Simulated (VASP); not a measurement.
TiO: single point with PBEsol

TiO:

```
Ti O
1.0
     2.83510    0.00000    0.00000
    -1.41755    2.45527    0.00000
     0.00000    0.00000    2.90550
Ti O
1 1
Direct
  0.66667 0.33333 0.00000
  0.00000 0.00000 0.50000
```

```yaml
Program: VASP 6.6.1
Task: single point
Functional: PBEsol
Potentials_or_basis: VASP PAW PBE potentials, release 64 (Ti_sv, O)
Cutoff: 600 eV
k_mesh: 18 × 18 × 16
Occupations: gaussian, width 0.15 eV
Spin: no spin polarisation
Dipole_correction: no
Further_INCAR_settings: ALGO = Normal; EDIFF = 1e-06; NBANDS = 16
```

| Property | Result |
| --- | --- |
| Pressure | -15.8 GPa |
| Band gap on the k mesh | zero (bands 9 and 10 overlap by 0.08 eV) |

Stress tensor (GPa, compression positive):
```
-12.35   0.00   0.00
  0.00 -12.35   0.00
  0.00   0.00 -22.65
```

Levels at points of the mesh, in eV from the Fermi level:
| k point | band 5 | band 6 | band 7 | band 8 | band 9 | band 10 | band 11 | band 12 | band 13 | band 14 |
| --- | --- | --- | --- | --- | --- | --- | --- | --- | --- | --- |
| (0.00, 0.00, 0.00) | -21.43 | -5.33 | -5.24 | -5.24 | -2.85 | 1.43 | 1.51 | 1.51 | 1.98 | 1.98 |
| (0.50, 0.00, 0.00) | -20.20 | -8.63 | -6.31 | -5.08 | -2.32 | 1.50 | 1.96 | 2.57 | 2.87 | 5.91 |
| (0.00, 0.00, 0.50) | -20.34 | -8.99 | -4.91 | -4.91 | 0.03 | 0.03 | 0.56 | 1.89 | 1.89 | 6.54 |
| (0.50, 0.00, 0.50) | -20.29 | -7.66 | -7.61 | -6.19 | -0.82 | 1.60 | 2.79 | 2.84 | 3.34 | 7.90 |

Wall time 75 s on 1 thread of Intel Xeon 8481C, on a shared host, peak memory 0.24 GiB.

Caveat: the stress differs along the axes, from -23 to -12 GPa; the PAW data sets were made with another functional, which shifts forces and pressure a little; semilocal functionals often make such compounds metallic where correlation or magnetic order opens a gap, which also shifts bond lengths.
